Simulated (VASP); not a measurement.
Set up this calculation in VASP 6.6.1, as the native input.

- Task: relaxation of cell and atoms
- Functional: PBE
- Potentials or basis: VASP PAW PBE potentials, release 64 (Ga_d, Re, Sb)
- Cutoff: 600 eV
- k mesh: 6 × 6 × 4
- Occupations: gaussian, width 0.1 eV
- Spin: no spin polarisation
- Dipole correction: no
- Further INCAR settings: ALGO = Normal; EDIFF = 1e-06; IBRION = 2; EDIFFG = -0.04; NSW = 90; ISIF = 3

The structure of GaRe2Sb3 lies in POSCAR:

```
GaRe2Sb3
1.0
    4.5496099468      0.0000000000      0.0000000000
   -2.2748049734      3.9400777912      0.0000000000
    0.0000000000      0.0000000000      7.4497505164
Ga Re Sb
1 2 3
Direct
    0.0000000000      0.0000000000      0.5000000000
    0.6666666667      0.3333333333      0.0949082912
    0.3333333333      0.6666666667      0.9050917088
    0.0000000000      0.0000000000      0.0000000000
    0.6666666667      0.3333333333      0.7264270132
    0.3333333333      0.6666666667      0.2735729868
```

The cell was generated, and may not be a known phase.

The input as run:

INCAR

```
SYSTEM = GaRe2Sb3
PREC = Accurate
ENCUT = 600
EDIFF = 1E-6
ISMEAR = 0
SIGMA = 0.1
LREAL = .False.
LASPH = .True.
NELM = 60
ALGO = Normal
ISIF = 3
LWAVE = .False.
LCHARG = .False.
GGA = PE
IBRION = 2
NSW = 90
EDIFFG = -0.04
```

KPOINTS

```
Automatic mesh
0
Gamma
  6 6 4
  0 0 0
```

Potentials or basis: VASP PAW PBE potentials, release 64 (Ga_d, Re, Sb).

Run with:

```console
$ cat potpaw_PBE.64/Ga_d/POTCAR potpaw_PBE.64/Re/POTCAR potpaw_PBE.64/Sb/POTCAR > POTCAR
$ mpirun -np 1 vasp_std > vasp.out
```

It gave:

```
Relaxed volume                        : 22.25 Å³/atom
Relaxed cell                          : a = 4.552 Å, b = 4.552 Å, c = 7.438 Å, α = 90.00°, β = 90.00°, γ = 120.00°
Space group after relaxing (to 0.1 Å) : P-3m1 (No. 164)
Energy gained by relaxing             : 0.0 meV/atom
Ionic steps                           : 2
Pressure after relaxing               : 0.1 GPa
Largest force after relaxing          : 0.026 eV/Å
Band gap on the k mesh                : zero (bands 21 and 22 overlap by 1.04 eV)
```

Caveat: spin-orbit coupling is left out, which moves the levels of the heavy elements.

Wall time 120 s on 1 thread of Intel(R) Xeon(R) 6975P-C (Granite Rapids), with other jobs on the host, peak memory 0.34 GiB.
